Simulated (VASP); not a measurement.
# KCmS2: single point with PBE

The system is KCmS2.

```
CELL_PARAMETERS angstrom
2.13305 1.23152 7.69812
-2.13305 1.23152 7.69812
0.00000 -2.46304 7.69812
ATOMIC_POSITIONS crystal
K 0.50000 0.50000 0.50000
Cm 0.00000 0.00000 0.00000
S 0.26858 0.26858 0.26858
S 0.73142 0.73142 0.73142
```

```
Program                : VASP 6.6.1
Task                   : single point
Functional             : PBE
Potentials or basis    : VASP PAW PBE potentials, release 64 (K_sv, Cm, S)
Cutoff                 : 520 eV
k mesh                 : 6 × 6 × 6
Occupations            : gaussian, width 0.05 eV
Spin                   : collinear spin
Starting moments       : [0.0, 7.36, 0.0, 0.0] μB
Dipole correction      : no
Further INCAR settings : ALGO = Normal; EDIFF = 1e-07; NBANDS = 32
```

```yaml
Pressure: -3.4 GPa
Largest_force: 0.011 eV/Å
Band_gap_on_the_k_mesh: 1.77 eV (least direct gap 1.81 eV)
Net_moment: 7.00 μB per cell
Site_moments: K +0.00; Cm +6.71; S -0.01 μB
Valence_electrons_inside_the_program's_atomic_spheres: K 7.55; Cm 16.02; S 3.74
```

Forces on the atoms (eV/Å):
```
K    0.000  0.000  0.000
Cm   0.000  0.000  0.000
S    0.000  0.000  0.011
S    0.000  0.000 -0.011
```

Stress tensor (GPa, compression positive):
```
-3.43  0.00  0.00
 0.00 -3.43  0.00
 0.00  0.00 -3.22
```

Levels at points of the mesh, in eV from the valence-band top:
Spin up:
| k point | band 20 | band 21 | band 22 | band 23 | band 24 | band 25 | band 26 | band 27 |
| --- | --- | --- | --- | --- | --- | --- | --- | --- |
| (0.00, 0.00, 0.00) | -1.80 | -0.18 | 0.00 | 0.00 | 2.22 | 2.90 | 2.90 | 3.13 |
| (0.50, 0.00, 0.00) | -1.84 | -1.78 | -0.84 | -0.66 | 2.11 | 4.17 | 4.44 | 4.74 |
| (0.50, 0.50, 0.00) | -1.83 | -1.77 | -0.63 | -0.63 | 1.80 | 3.89 | 4.70 | 4.72 |
| (0.50, 0.50, 0.50) | -1.80 | -0.69 | -0.06 | -0.06 | 2.67 | 2.95 | 2.95 | 3.87 |
Spin down:
```tsv
k point	band 13	band 14	band 15	band 16	band 17	band 18	band 19	band 20
(0.00, 0.00, 0.00)	-2.00	-1.18	-0.93	-0.93	1.81	1.96	1.96	2.16
(0.50, 0.00, 0.00)	-1.75	-1.70	-1.46	-1.25	1.85	1.85	1.89	1.99
(0.50, 0.50, 0.00)	-1.79	-1.69	-1.27	-1.21	1.84	1.85	1.91	2.00
(0.50, 0.50, 0.50)	-1.97	-1.74	-0.98	-0.98	1.77	1.96	1.96	2.16
```

Wall time 16 min on 1 thread of Intel(R) Xeon(R) 6975P-C (Granite Rapids), on a shared host, peak memory 0.82 GiB.

Caveat: the magnetic or orbital state may not be the lowest; the cell stands under tension; spin-orbit coupling is left out, which moves the levels of the heavy elements. A k mesh can miss the band edges.
